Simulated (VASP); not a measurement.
HgS (Metacinnabar):

```
Hg S
1.0
     0.00000    2.92585    2.92585
     2.92585    0.00000    2.92585
     2.92585    2.92585    0.00000
Hg S
1 1
Direct
  0.00000 0.00000 0.00000
  0.75000 0.75000 0.75000
```

```yaml
Program: VASP 6.6.1
Task: relaxation of cell and atoms
Functional: BLYP
Dispersion: D4
Potentials_or_basis: VASP PAW PBE potentials, release 64 (Hg, S)
Cutoff: 500 eV
k_mesh: 8 × 8 × 8
Occupations: fermi-dirac, width 0.05 eV
Spin: no spin polarisation
```

At the start: pressure 4.4 GPa; volume 25.05 Å³/atom.

**Question.** Where does the relaxation end?

**Answer.** Over 3 steps the energy falls by 23.8 meV/atom and the volume is 26.90 Å³/atom (+7.4 %); space group F-43m (No. 216, to 0.05 Å).

The path:
```tsv
step	energy change (eV)	largest force (eV/Å)	pressure (GPa)	volume (Å³)
1	0.0000	0.0000	4.41	50.09
2	-0.0416	0.0000	-1.28	55.26
3	-0.0475	0.0000	0.01	53.79
```

Final structure:
```
Hg S
1.0
     0.00000    2.99620    2.99620
     2.99620    0.00000    2.99620
     2.99620    2.99620    0.00000
Hg S
1 1
Direct
  0.00000 0.00000 0.00000
  0.75000 0.75000 0.75000
```

Caveat: the PAW data sets were made with another functional, which shifts forces and pressure a little; pairwise dispersion overbinds metals, which lowers pressure and volume.

Timing: the BLYP+D4 cell relaxation behind this (2 atoms in its input) took 47 s of wall time on one MPI rank of Intel Xeon Platinum 8488C (Sapphire Rapids). Launch command: `mpirun -np 1 vasp_std > vasp.out`. The host was shared, so the time is rough.
